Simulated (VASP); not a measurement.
# La3Mg (P1) in VASP: single point with LDA

Aim: the single point of La3Mg with LDA.

Program: VASP 6.6.1. These are calculated values, not measurements. Logs are shortened: lines on timing, memory, paths and dates and some standing lists are left out, and cuts for length are marked.

## (1) The cell of the first run

The typed cell holds 4 atoms: a = 5.139 Å, b = 5.139 Å, c = 5.139 Å, α = 90.00°, β = 90.00°, γ = 90.00°.

## (2) Single point, LDA

File INCAR:

```
PREC = Accurate
ENCUT = 600
EDIFF = 1E-6
ISMEAR = 1
SIGMA = 0.05
LREAL = False
LASPH = True
NELM = 200
ALGO = Normal
ISIF = 2
LWAVE = False
LCHARG = False
GGA = CA
NBANDS = 26
GGA_COMPAT = False
LMAXMIX = 6
```

File KPOINTS:

```
regular mesh
0
Gamma
  3 3 3
```

File POSCAR:

```
La3Mg
1.0
    5.1391000000      0.0000000000      0.0000000000
    0.0000000000      5.1391000000      0.0000000000
    0.0000000000      0.0000000000      5.1391000000
La Mg
3 1
Direct
    0.5008500000      0.4964000000      0.9989700000
    0.5033200000      0.9990900000      0.5000900000
    0.0036400000      0.5051700000      0.5002100000
    0.9951400000      0.9976000000      0.0056400000
```

Potentials or basis: VASP PAW LDA potentials, release 64 (La, Mg).

The run is started by

```
$ cat potpaw_LDA.64/La/POTCAR potpaw_LDA.64/Mg/POTCAR > POTCAR
$ mpirun -np 1 vasp_std > vasp.out
```

OUTCAR:

```text
PREC = Accurate
   ENCUT = 600
   EDIFF = 1E-6
   ISMEAR = 1
   LREAL = False
   LASPH = True
   NELM = 200
   ISIF = 2
   GGA = CA

 ion  position               nearest neighbor table
   1  0.501  0.496  0.999-   4 3.61   4 3.62   3 3.62   2 3.62   2 3.63   3 3.63   2 3.64   3 3.64
                             2 3.65   3 3.65   4 3.65   4 3.66
   2  0.503  0.999  0.500-   4 3.58   3 3.61   3 3.61   1 3.62   4 3.62   1 3.63   1 3.64   4 3.64
                             1 3.65   3 3.65   3 3.66
   3  0.004  0.505  0.500-   4 3.59   2 3.61   2 3.61   1 3.62   4 3.63   1 3.63   1 3.64   4 3.64
                             1 3.65   2 3.65   2 3.66
   4  0.995  0.998  0.006-   2 3.58   3 3.59   1 3.61   1 3.62   2 3.62   3 3.63   3 3.64   2 3.64
                             1 3.65   1 3.66

  LATTYP: Found a simple cubic cell.
 ALAT       =     5.1391000000

  Lattice vectors:

 A1 = (   5.1391000000,   0.0000000000,   0.0000000000)
 A2 = (   0.0000000000,   5.1391000000,   0.0000000000)
 A3 = (   0.0000000000,   0.0000000000,   5.1391000000)

Analysis of symmetry for initial positions (statically):
=====================================================================
 Subroutine PRICEL returns:
 Original cell was already a primitive cell.

 Routine SETGRP: Setting up the symmetry group for a
 simple cubic supercell.

 Subroutine GETGRP returns: Found  1 space group operations
 (whereof  1 operations were pure point group operations)
 out of a pool of 48 trial point group operations.

The static configuration has the point symmetry C_1 .

Analysis of symmetry for dynamics (positions and initial velocities):
=====================================================================
 Subroutine PRICEL returns:
 Original cell was already a primitive cell.

 Routine SETGRP: Setting up the symmetry group for a
 simple cubic supercell.

 Subroutine GETGRP returns: Found  1 space group operations
 (whereof  1 operations were pure point group operations)
 out of a pool of 48 trial point group operations.

The dynamic configuration has the point symmetry C_1 .

 Subroutine INISYM returns: Found  1 space group operations
 (whereof  1 operations are pure point group operations),
 and found     1 'primitive' translations

----------------------------------------------------------------------------------------

                                     Primitive cell

  volume of cell :     135.7254

  direct lattice vectors                    reciprocal lattice vectors
     5.139100000  0.000000000  0.000000000     0.194586601  0.000000000  0.000000000
     0.000000000  5.139100000  0.000000000     0.000000000  0.194586601  0.000000000
     0.000000000  0.000000000  5.139100000     0.000000000  0.000000000  0.194586601

  length of vectors
     5.139100000  5.139100000  5.139100000     0.194586601  0.194586601  0.194586601

  position of ions in fractional coordinates (direct lattice)
     0.500850000  0.496400000  0.998970000
     0.503320000  0.999090000  0.500090000
     0.003640000  0.505170000  0.500210000
     0.995140000  0.997600000  0.005640000

  ion indices of the primitive-cell ions
   primitive index   ion index
                 1           1
                 2           2
                 3           3
                 4           4

----------------------------------------------------------------------------------------

 KPOINTS: regular mesh

Automatic generation of k-mesh.
 Grid dimensions read from file:
 generate k-points for:    3    3    3

 Generating k-lattice:

  Cartesian coordinates                     Fractional coordinates (reciprocal lattice)
     0.064862200  0.000000000  0.000000000     0.333333333  0.000000000  0.000000000
     0.000000000  0.064862200  0.000000000     0.000000000  0.333333333  0.000000000
     0.000000000  0.000000000  0.064862200     0.000000000  0.000000000  0.333333333

  Length of vectors
     0.064862200  0.064862200  0.064862200

  Shift w.r.t. Gamma in fractional coordinates (k-lattice)
     0.000000000  0.000000000  0.000000000

 Subroutine IBZKPT returns following result:
 ===========================================

 Found     14 irreducible k-points:

 Following reciprocal coordinates:
            Coordinates               Weight
  0.000000  0.000000  0.000000      1.000000
  0.333333  0.000000  0.000000      2.000000
  0.000000  0.333333  0.000000      2.000000
  0.000000  0.000000  0.333333      2.000000
  0.333333  0.333333  0.000000      2.000000
  0.000000  0.333333  0.333333      2.000000
  0.333333  0.000000  0.333333      2.000000
 -0.333333  0.333333  0.000000      2.000000
 -0.333333  0.000000  0.333333      2.000000
  0.000000 -0.333333  0.333333      2.000000
  0.333333  0.333333  0.333333      2.000000
 -0.333333  0.333333  0.333333      2.000000
 -0.333333 -0.333333  0.333333      2.000000
  0.333333 -0.333333  0.333333      2.000000
   k-points           NKPTS =     14   k-points in BZ     NKDIM =     14   number of bands    NBANDS=     26
   number of dos      NEDOS =    301   number of ions     NIONS =      4
   total plane-waves  NPLWV =  74088
   dimension x,y,z NGX =    42 NGY =   42 NGZ =   42
   dimension x,y,z NGXF=    84 NGYF=   84 NGZF=   84
   ions per type =               3   1
   NGX,Y,Z   is equivalent  to a cutoff of  13.59, 13.59, 13.59 a.u.
   NGXF,Y,Z  is equivalent  to a cutoff of  27.17, 27.17, 27.17 a.u.
 SYSTEM =  unknown system
   PREC   = accura    normal or accurate (medium, high low for compatibility)
   ISTART =      0    job   : 0-new  1-cont  2-samecut
   ICHARG =      2    charge: 1-file 2-atom 10-const
   ISPIN  =      1    spin polarized calculation?
   LNONCOLLINEAR =      F non collinear calculations
   LSORBIT =      F    spin-orbit coupling
   LASPH  =      T    aspherical Exc in radial PAW
   ENCUT  =  600.0 eV  44.10 Ry    6.64 a.u.  10.26 10.26 10.26*2*pi/ulx,y,z
   NELM   =    200;   NELMIN=  2; NELMDL= -5     # of ELM steps
   EDIFF  = 0.1E-05   stopping-criterion for ELM
   LREAL  =      F    real-space projection
   EDIFFG = 0.1E-04   stopping-criterion for IOM
   NSW    =      0    number of steps for IOM
   IBRION =     -1    ionic relax: 0-MD 1-quasi-New 2-CG
   NFREE  =      0    steps in history (QN), initial steepest desc. (CG)
   ISIF   =      2    stress and relaxation
   ISYM   =      2    0-nonsym 1-usesym 2-fastsym
   POTIM  = 0.5000    time-step for ionic-motion
   TEBEG  =    0.0;   TEEND  =   0.0 temperature during run
   PSTRESS=    0.0 pullay stress
   NELECT =      35.0000    total number of electrons
   NUPDOWN=      -1.0000    fix difference up-down
   EMIN   =  10.00;   EMAX   =-10.00  energy-range for DOS
   EFERMI =   0.00;   METHOD = LEGACY
   ISMEAR =     1;   SIGMA  =   0.05  broadening in eV -4-tet -1-fermi 0-gaus
   EFERMI_NEDOS =   21; number of points for ismear=-14 and -15
   IALGO  =     38    algorithm
   IMIX   =      4    mixing-type and parameters
     AMIX     =   0.40;   BMIX     =  1.00
     AMIX_MAG =   1.60;   BMIX_MAG =  1.00
  volume/ion in A,a.u.               =      33.93       228.98
  Fermi-wavevector in a.u.,A,eV,Ry     =   1.042023  1.969137 14.773355  1.085811
  Thomas-Fermi vector in A             =   2.176669
   LORBIT       =      0    0 simple, 1 ext, 2 COOP (PROOUT), +10 PAW based schemes
   GGA     = CA    functional components
   LHFCALC =     F    Hartree Fock is set to
   AEXX    =    0.0000 exact exchange contribution
   IVDW    =     0    specifies the selected vdW correction
   LEPSILON=     F    determine dielectric tensor
   LRPA    =     F    only Hartree local field effects (RPA)
 non-spin polarized calculation
 Methfessel and Paxton  Order N= 1 SIGMA  =   0.05
  energy-cutoff  :      600.00
  volume of cell :      135.73
 maximum number of plane-waves:      4553
 NGX is ok and might be reduce to    42

 number of electron      35.0000001 magnetization

 Free energy of the ion-electron system (eV)
  ---------------------------------------------------
  ext. energy  EPLUGINS =         0.00000000
  ---------------------------------------------------
  free energy    TOTEN  =       -18.58298825 eV

  energy without entropy =      -18.58286639  energy(sigma->0) =      -18.58294763

 E-fermi :   6.5401     XC(G=0):  -9.5328

 val. band max:        6.5161785346   @ k =   0.3333   0.0000   0.0000
 cond. band min:       6.5787970997   @ k =   0.3333   0.0000   0.3333
 fundamental gap:      0.0626185650
 Fermi energy:         6.5400820909

 k-point     1 :       0.0000    0.0000    0.0000
  band No.  band energies     occupation
      1     -26.2441      2.00000
      2     -25.9683      2.00000
      3     -25.9667      2.00000
      4     -10.4596      2.00000
      5     -10.4591      2.00000
      6     -10.4587      2.00000
[... 18 lines left out ...]
     25       8.1266      0.00000
     26       8.1412      0.00000

 k-point     2 :       0.3333    0.0000    0.0000
  band No.  band energies     occupation
      1     -26.1864      2.00000
      2     -26.0277      2.00000
      3     -25.9661      2.00000
      4     -10.3177      2.00000
      5     -10.3163      2.00000
      6     -10.2132      2.00000
[... 18 lines left out ...]
     25       8.0793      0.00000
     26       8.0977      0.00000

 k-point     3 :       0.0000    0.3333    0.0000
  band No.  band energies     occupation
      1     -26.1869      2.00000
      2     -26.0263      2.00000
      3     -25.9670      2.00000
      4     -10.3173      2.00000
      5     -10.3167      2.00000
      6     -10.2136      2.00000
[... 282 lines left out ...]
 k-point    13 :      -0.3333   -0.3333    0.3333
  band No.  band energies     occupation
      1     -26.1057      2.00000
      2     -26.0375      2.00000
      3     -26.0338      2.00000
      4     -10.6938      2.00000
      5     -10.2192      2.00000
      6     -10.2157      2.00000
[... 18 lines left out ...]
     25       8.0570      0.00000
     26       8.0923      0.00000

 k-point    14 :       0.3333   -0.3333    0.3333
  band No.  band energies     occupation
      1     -26.1056      2.00000
      2     -26.0387      2.00000
      3     -26.0327      2.00000
      4     -10.6936      2.00000
      5     -10.2193      2.00000
      6     -10.2147      2.00000
[... 18 lines left out ...]
     25       8.0656      0.00000
     26       8.0906      0.00000

------------------------ aborting loop because EDIFF is reached ----------------------------------------

  FORCE on cell =-STRESS in cart. coord.  units (eV):
  Direction    XX          YY          ZZ          XY          YZ          ZX
  --------------------------------------------------------------------------------------
  -------------------------------------------------------------------------------------
  Total       -3.0333505     -3.0217612     -3.0214375     -0.0052384     -0.0058953     -0.0052244
  in kB      -35.8073330    -35.6705262    -35.6667052     -0.0618368     -0.0695908     -0.0616718
  external PRESSURE =     -35.7148548 kB  Pullay stress =       0.0000000 kB

 VOLUME and BASIS-vectors are now :
 -----------------------------------------------------------------------------
  energy-cutoff  :      600.00
  volume of cell :      135.73
      direct lattice vectors                 reciprocal lattice vectors
     5.139100000  0.000000000  0.000000000     0.194586601  0.000000000  0.000000000
     0.000000000  5.139100000  0.000000000     0.000000000  0.194586601  0.000000000
     0.000000000  0.000000000  5.139100000     0.000000000  0.000000000  0.194586601

 POSITION                                       TOTAL-FORCE (eV/Angst)
 -----------------------------------------------------------------------------------
      2.57392      2.55105      5.13381        -0.009349      0.033252      0.018025
      2.58661      5.13442      2.57001        -0.042716      0.014185      0.021755
      0.01871      2.59612      2.57063        -0.023151     -0.079293      0.019805
      5.11412      5.12677      0.02898         0.075217      0.031856     -0.059585
 -----------------------------------------------------------------------------------
    total drift:                               -0.000355      0.000166      0.000014

  FREE ENERGIE OF THE ION-ELECTRON SYSTEM (eV)
  ---------------------------------------------------
  free  energy   TOTEN  =       -18.5829882498 eV

  energy  without entropy=      -18.5828663905  energy(sigma->0) =      -18.58294763
```

Wall time 1.7 min (1 thread of Intel Xeon 8481C, shared host); peak memory 0.25 GiB.

Results:

| Item | Value |
| --- | --- |
| Free energy | -18.5830 eV |
| Pressure | -3.6 GPa |
| Largest force | 0.101 eV/Å |
| Band gap on the k mesh | zero (an odd number of electrons rules out a gap without spin polarisation) |

Forces on the atoms (eV/Å):
```
La  -0.009  0.033  0.018
La  -0.043  0.014  0.022
La  -0.023 -0.079  0.020
Mg   0.075  0.032 -0.060
```

Levels at points of the mesh, in eV from the Fermi level:
| k point | band 13 | band 14 | band 15 | band 16 | band 17 | band 18 | band 19 | band 20 | band 21 | band 22 |
| --- | --- | --- | --- | --- | --- | --- | --- | --- | --- | --- |
| (0.00, 0.00, 0.00) | -4.03 | -2.44 | -0.95 | -0.95 | -0.84 | -0.84 | -0.84 | 1.22 | 1.22 | 1.22 |

Caveat: the k points lie up to 0.41 Å⁻¹ apart, too coarse for converged energies and pressures of a metal; spin-orbit coupling is left out, which moves the levels of the heavy elements.

The gap in the log of VASP goes by the Fermi energy; the results here count the filled bands.